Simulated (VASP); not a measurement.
AlCo: single point with PBEsol

AlCo:

```
Al Co
1.0
     2.81940    0.00000    0.00000
     0.00000    2.81940    0.00000
     0.00000    0.00000    2.81940
Al Co
1 1
Direct
  0.00000 0.00000 0.00000
  0.52660 0.50000 0.50000
```

This cell differs from its parent crystal: all Co atoms moved +0.075 Å, as atom 2 along Cartesian [1 0 0].

```yaml
Program: VASP 6.6.1
Task: single point
Functional: PBEsol
Potentials_or_basis: VASP PAW PBE potentials, release 64 (Al, Co)
Cutoff: 520 eV
k_mesh: 16 × 16 × 16
Occupations: gaussian, width 0.15 eV
Spin: no spin polarisation
Dipole_correction: no
Further_INCAR_settings: ALGO = Normal; EDIFF = 1e-06; NBANDS = 13
```

- Pressure: 1.3 GPa
- Largest force: 0.601 eV/Å
- Band gap on the k mesh: zero (bands 6 and 7 overlap by 2.62 eV)

Forces on the atoms (eV/Å):
```
Al   0.601  0.000  0.000
Co  -0.601  0.000  0.000
```

Stress tensor (GPa, compression positive):
```
1.01 0.00 0.00
0.00 1.38 0.00
0.00 0.00 1.38
```

Levels at points of the mesh, in eV from the Fermi level:
| k point | band 3 | band 4 | band 5 | band 6 | band 7 | band 8 | band 9 | band 10 |
| --- | --- | --- | --- | --- | --- | --- | --- | --- |
| (0.00, 0.00, 0.00) | -3.12 | -0.85 | -0.84 | -0.84 | 6.14 | 6.14 | 6.14 | 8.91 |
| (0.50, 0.00, 0.00) | -2.51 | -1.76 | -1.76 | -0.73 | 0.20 | 8.49 | 10.76 | 10.76 |
| (0.00, 0.50, 0.00) | -2.51 | -1.77 | -1.76 | -0.73 | 0.19 | 8.48 | 10.78 | 10.81 |
| (0.50, 0.50, 0.00) | -2.72 | -2.68 | -1.56 | -1.55 | -0.25 | 2.51 | 3.70 | 13.16 |
| (0.00, 0.50, 0.50) | -2.73 | -2.73 | -1.53 | -1.53 | -0.26 | 2.50 | 3.70 | 13.18 |
| (0.50, 0.50, 0.50) | -4.06 | -0.22 | -0.21 | 2.37 | 2.37 | 2.39 | 4.39 | 5.57 |

Wall time 120 s on 1 thread of Intel Xeon 8259CL, with other jobs on the host, peak memory 0.25 GiB.

Caveat: the cell differs from its parent crystal (all Co atoms moved +0.075 Å, as atom 2 along Cartesian [1 0 0]); the PAW data sets were made with another functional, which shifts forces and pressure a little; the run has no spin polarisation. Spin polarisation is off, so any magnetic state and its effect on volume and gap are missing.
